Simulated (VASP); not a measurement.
# BePtC3 (Pm-3m) in VASP: single point with PBE+D3(BJ)

Aim: the single point of BePtC3 with PBE+D3(BJ).

Program: VASP 6.6.1. These are calculated values, not measurements. Logs are shortened: lines on timing, memory, paths and dates and some standing lists are left out, and cuts for length are marked.

## (1) The cell of the first run

It takes space group Pm-3m (No. 221, cubic). Conventional cell: a = 3.608 Å, b = 3.608 Å, c = 3.608 Å, α = 90.00°, β = 90.00°, γ = 90.00°. Within 2.4 Å of Be (site symmetry m-3m) lie 6 C at 1.80 Å. Within 3.4 Å of Pt (site symmetry m-3m) lie 12 C at 2.55 Å and 8 Be at 3.12 Å. Within 2.4 Å of C (site symmetry 4/mmm) lie 2 Be at 1.80 Å.

## (2) Single point, PBE+D3(BJ)

The input, INCAR:

```
PREC = Accurate
ENCUT = 600
EDIFF = 1E-6
ISMEAR = 0
SIGMA = 0.1
LREAL = F
LASPH = T
NELM = 120
ALGO = Normal
ISIF = 2
LWAVE = F
LCHARG = F
GGA = PE
IVDW = 12
NBANDS = 20
GGA_COMPAT = F
```

The input, KPOINTS:

```
Automatic mesh
0
Gamma
  10 10 10
```

The input, POSCAR:

```
BePtC3
1.0
    3.6083015004      0.0000000000      0.0000000000
    0.0000000000      3.6083015004      0.0000000000
    0.0000000000      0.0000000000      3.6083015004
Be Pt C
1 1 3
Direct
    0.5000000000      0.5000000000      0.5000000000
    0.0000000000      0.0000000000      0.0000000000
    0.5000000000      0.5000000000      0.0000000000
    0.0000000000      0.5000000000      0.5000000000
    0.5000000000      0.0000000000      0.5000000000
```

Potentials or basis: VASP PAW PBE potentials, release 64 (Be, Pt, C).

The run is started by

```
$ cat potpaw_PBE.64/Be/POTCAR potpaw_PBE.64/Pt/POTCAR potpaw_PBE.64/C/POTCAR > POTCAR
$ mpirun -np 1 vasp_std > vasp.out
```

OUTCAR:

```text
PREC = Accurate
   ENCUT = 600
   EDIFF = 1E-6
   ISMEAR = 0
   LREAL = F
   LASPH = T
   NELM = 120
   ISIF = 2
   GGA = PE
   IVDW = 12
 IVDW          = 12

 ion  position               nearest neighbor table
   1  0.500  0.500  0.500-   3 1.80   4 1.80   5 1.80   3 1.80   5 1.80   4 1.80
   2  0.000  0.000  0.000-   3 2.55   4 2.55   5 2.55   4 2.55   5 2.55   3 2.55   4 2.55   4 2.55
                             3 2.55   5 2.55   5 2.55   3 2.55
   3  0.500  0.500  0.000-   1 1.80   1 1.80   2 2.55   2 2.55   2 2.55   2 2.55
   4  0.000  0.500  0.500-   1 1.80   1 1.80   2 2.55   2 2.55   2 2.55   2 2.55
   5  0.500  0.000  0.500-   1 1.80   1 1.80   2 2.55   2 2.55   2 2.55   2 2.55

  LATTYP: Found a simple cubic cell.
 ALAT       =     3.6083015004

  Lattice vectors:

 A1 = (   3.6083015004,   0.0000000000,   0.0000000000)
 A2 = (   0.0000000000,   3.6083015004,   0.0000000000)
 A3 = (   0.0000000000,   0.0000000000,   3.6083015004)

Analysis of symmetry for initial positions (statically):
=====================================================================
 Subroutine PRICEL returns:
 Original cell was already a primitive cell.

 Routine SETGRP: Setting up the symmetry group for a
 simple cubic supercell.

 Subroutine GETGRP returns: Found 48 space group operations
 (whereof 48 operations were pure point group operations)
 out of a pool of 48 trial point group operations.

The static configuration has the point symmetry O_h .

Analysis of symmetry for dynamics (positions and initial velocities):
=====================================================================
 Subroutine PRICEL returns:
 Original cell was already a primitive cell.

 Routine SETGRP: Setting up the symmetry group for a
 simple cubic supercell.

 Subroutine GETGRP returns: Found 48 space group operations
 (whereof 48 operations were pure point group operations)
 out of a pool of 48 trial point group operations.

The dynamic configuration has the point symmetry O_h .

 Subroutine INISYM returns: Found 48 space group operations
 (whereof 48 operations are pure point group operations),
 and found     1 'primitive' translations

----------------------------------------------------------------------------------------

[... 97 lines left out ...]
   NELM   =    120;   NELMIN=  2; NELMDL= -5     # of ELM steps
   EDIFF  = 0.1E-05   stopping-criterion for ELM
   LREAL  =      F    real-space projection
   EDIFFG = 0.1E-04   stopping-criterion for IOM
   NSW    =      0    number of steps for IOM
   IBRION =     -1    ionic relax: 0-MD 1-quasi-New 2-CG
   NFREE  =      0    steps in history (QN), initial steepest desc. (CG)
   ISIF   =      2    stress and relaxation
   ISYM   =      2    0-nonsym 1-usesym 2-fastsym
   POTIM  = 0.5000    time-step for ionic-motion
   TEBEG  =    0.0;   TEEND  =   0.0 temperature during run
   PSTRESS=    0.0 pullay stress
   NELECT =      24.0000    total number of electrons
   NUPDOWN=      -1.0000    fix difference up-down
   EMIN   =  10.00;   EMAX   =-10.00  energy-range for DOS
   EFERMI =   0.00;   METHOD = LEGACY
   ISMEAR =     0;   SIGMA  =   0.10  broadening in eV -4-tet -1-fermi 0-gaus
   EFERMI_NEDOS =   21; number of points for ismear=-14 and -15
   IALGO  =     38    algorithm
   IMIX   =      4    mixing-type and parameters
     AMIX     =   0.40;   BMIX     =  1.00
     AMIX_MAG =   1.60;   BMIX_MAG =  1.00
  volume/ion in A,a.u.               =       9.40        63.41
  Fermi-wavevector in a.u.,A,eV,Ry     =   1.308707  2.473098 23.302889  1.712714
  Thomas-Fermi vector in A             =   2.439356
   LORBIT       =      0    0 simple, 1 ext, 2 COOP (PROOUT), +10 PAW based schemes
   GGA     = PE    functional components
   LHFCALC =     F    Hartree Fock is set to
   AEXX    =    0.0000 exact exchange contribution
   IVDW    =    12    specifies the selected vdW correction
   LEPSILON=     F    determine dielectric tensor
   LRPA    =     F    only Hartree local field effects (RPA)
 non-spin polarized calculation
 Gauss-broadening in eV      SIGMA  =   0.10
  energy-cutoff  :      600.00
  volume of cell :       46.98
 maximum number of plane-waves:      1596
 NGX is ok and might be reduce to    30
   NGX = 15   NGY = 15   NGZ = 15

 number of electron      24.0000001 magnetization

 Free energy of the ion-electron system (eV)
  ---------------------------------------------------
  ext. energy  EPLUGINS =         0.00000000
  ---------------------------------------------------
  free energy    TOTEN  =       -25.73504867 eV

  energy without entropy =      -25.72656698  energy(sigma->0) =      -25.73080782

 E-fermi :   7.4701     XC(G=0): -12.2459

 val. band max:        7.4186222698   @ k =   0.4000   0.4000   0.2000
 cond. band min:       7.4730751029   @ k =   0.5000   0.4000   0.0000
 fundamental gap:      0.0544528332
 Fermi energy:         7.4701303461

 k-point     1 :       0.0000    0.0000    0.0000
  band No.  band energies     occupation
      1      -7.3727      2.00000
      2      -0.6711      2.00000
      3      -0.6711      2.00000
      4       1.9048      2.00000
      5       1.9048      2.00000
      6       1.9048      2.00000
[... 541 lines left out ...]
     19      18.2774      0.00000
     20      20.1512      0.00000

 [... further k-points ...]

------------------------ aborting loop because EDIFF is reached ----------------------------------------

 Edisp (eV)   -1.43863

 E8    (eV) :    -0.5350

  FORCE on cell =-STRESS in cart. coord.  units (eV):
  Direction    XX          YY          ZZ          XY          YZ          ZX
  --------------------------------------------------------------------------------------
  -------------------------------------------------------------------------------------
  Total      -0.97752    -0.97752    -0.97752     0.00000    -0.00000     0.00000
  in kB     -33.33724   -33.33724   -33.33724     0.00000    -0.00000     0.00000
  external pressure =      -33.34 kB  Pullay stress =        0.00 kB

 VOLUME and BASIS-vectors are now :
 -----------------------------------------------------------------------------
  energy-cutoff  :      600.00
  volume of cell :       46.98
      direct lattice vectors                 reciprocal lattice vectors
     3.608301500  0.000000000  0.000000000     0.277138704  0.000000000  0.000000000
     0.000000000  3.608301500  0.000000000     0.000000000  0.277138704  0.000000000
     0.000000000  0.000000000  3.608301500     0.000000000  0.000000000  0.277138704

 POSITION                                       TOTAL-FORCE (eV/Angst)
 -----------------------------------------------------------------------------------
      1.80415      1.80415      1.80415         0.000000      0.000000      0.000000
      0.00000      0.00000      0.00000         0.000000      0.000000      0.000000
      1.80415      1.80415      0.00000         0.000000      0.000000      0.000000
      0.00000      1.80415      1.80415         0.000000      0.000000      0.000000
      1.80415      0.00000      1.80415         0.000000      0.000000      0.000000
 -----------------------------------------------------------------------------------
    total drift:                                0.000000      0.000000     -0.000000

  FREE ENERGIE OF THE ION-ELECTRON SYSTEM (eV)
  ---------------------------------------------------
  free  energy   TOTEN  =       -27.1736738873 eV

  energy  without entropy=      -27.1651922010  energy(sigma->0) =      -27.16943304
```

stdout:

```text
POSCAR found type information on POSCAR BePtC
 POSCAR found :  3 types and       5 ions
 scaLAPACK will be used
 LDA part: xc-table for (Slater+PW92), standard interpolation
 POSCAR, INCAR and KPOINTS ok, starting setup
 FFT: planning ... GRIDC
 FFT: planning ... GRID_SOFT
 FFT: planning ... GRID
 WAVECAR not read
 entering main loop
```

Wall time 81 s (1 thread of Intel Xeon (Emerald Rapids), shared host); peak memory 0.23 GiB.

What came out:

| Property | Result |
| --- | --- |
| Free energy | -27.1737 eV |
| Pressure | -3.3 GPa |
| Band gap on the k mesh | zero (bands 12 and 13 overlap by 2.07 eV) |
| Dispersion energy per atom | -0.288 eV |

Levels at points of the mesh, in eV from the Fermi level:
```tsv
k point	band 8	band 9	band 10	band 11	band 12	band 13	band 14	band 15	band 16	band 17
(0.00, 0.00, 0.00)	-2.55	-2.55	-1.81	-1.81	0.84	0.84	0.84	1.91	1.98	1.98
(0.50, 0.00, 0.00)	-2.42	-1.43	-1.43	-1.15	-1.12	-1.12	-0.67	2.93	3.36	3.36
(0.50, 0.50, 0.00)	-2.89	-2.18	-1.64	-1.03	-0.46	-0.46	2.39	2.60	2.60	4.14
(0.50, 0.50, 0.50)	-1.88	-1.88	-1.14	-1.14	-1.14	0.69	2.49	2.49	3.45	3.45
```

Caveat: three body term missing; the cell stands under tension; spin-orbit coupling is left out, which moves the levels of the heavy elements.

The gap in the log of VASP goes by the Fermi energy; the results here count the filled bands.